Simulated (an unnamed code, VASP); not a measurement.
This is a calculation of YN for VASP 6.6.1.

File INCAR:

```
SYSTEM = YN
ALGO = Normal ; EDIFF = 1E-6
ENCUT = 600 ; GGA = PS
GGA_COMPAT = .FALSE. ; ISIF = 2
ISMEAR = -1 ; LASPH = .TRUE.
LCHARG = .TRUE. ; LELF = .TRUE.
LREAL = .FALSE. ; LVHAR = .TRUE.
LWAVE = .FALSE. ; NBANDS = 15
NELM = 120 ; PREC = Accurate
SIGMA = 0.05
```

The input KPOINTS:

```
k-points
0
G
  9 9 9
  0 0 0
```

The input POSCAR:

```
YN
1.0
    0.0000000000      2.3887207261      2.3887207261
    2.3887207261      0.0000000000      2.3887207261
    2.3887207261      2.3887207261      0.0000000000
Y N
1 1
Direct
    0.0000000000      0.0000000000      0.0000000000
    0.5000000000      0.5000000000      0.5000000000
```

Potentials or basis: VASP PAW PBE potentials, release 64 (Y_sv, N).

Run with:

```sh
$ cat potpaw_PBE.64/Y_sv/POTCAR potpaw_PBE.64/N/POTCAR > POTCAR
$ mpirun -np 1 vasp_std > vasp.out
```

Question: Translate it to the unnamed code. Potentials there: unnamed-code PAW.

Answer: As run (the cutoff follows the program's own potentials):

The input input.yaml:

```yaml
crystal:
  lattice:
    - [0.0, 2.3887207261, 2.3887207261]
    - [2.3887207261, 0.0, 2.3887207261]
    - [2.3887207261, 2.3887207261, 0.0]
  atoms:
    - { symbol: "Y", position: [0.0, 0.0, 0.0] }
    - { symbol: "N", position: [0.5, 0.5, 0.5] }
hamiltonian:
  xc: pbesol
  pseudopotentials: { kind: paw }
kpoints:
  mp_grid: { grid: [9, 9, 9] }
scf:
  occupations: { method: fermi_dirac, width: 0.05 }
output:
  forces: true
  stress: true
  eigenvalues: true
```

Potentials or basis: unnamed-code PAW.

Launch:

```console
$ dft run input.yaml --threads 2 --pin off --max-ram 5632MiB --backend cpu --events-out ev --progress --plain --runs-dir out
```

Both were run:

|  | VASP | unnamed code | unnamed code less VASP |
| --- | --- | --- | --- |
| pressure (GPa) | 9.1 | 9.3 | +0.27 |

VASP's potentials were made for PBE, not for PBEsol. With one functional, cell and mesh, what is left measures potentials, basis and numerics.

Cost of the runs:

|  | VASP | unnamed code |
| --- | --- | --- |
| wall time | not given | 0.74 s |
| run on | 1 core | 2 threads |
| processor | Intel Xeon 8259CL | Intel Xeon Platinum 8259CL (Skylake/Cascade Lake) |
| launch command | `mpirun -np 1 vasp_std > vasp.out` | `dft run input.yaml --threads 2 --pin off --max-ram 5632MiB --backend cpu --events-out ev --progress --plain --runs-dir out` |

Each run was timed once on a shared host, so it is rough. A run may also have computed things that aren't shown. The unnamed code was a development build.
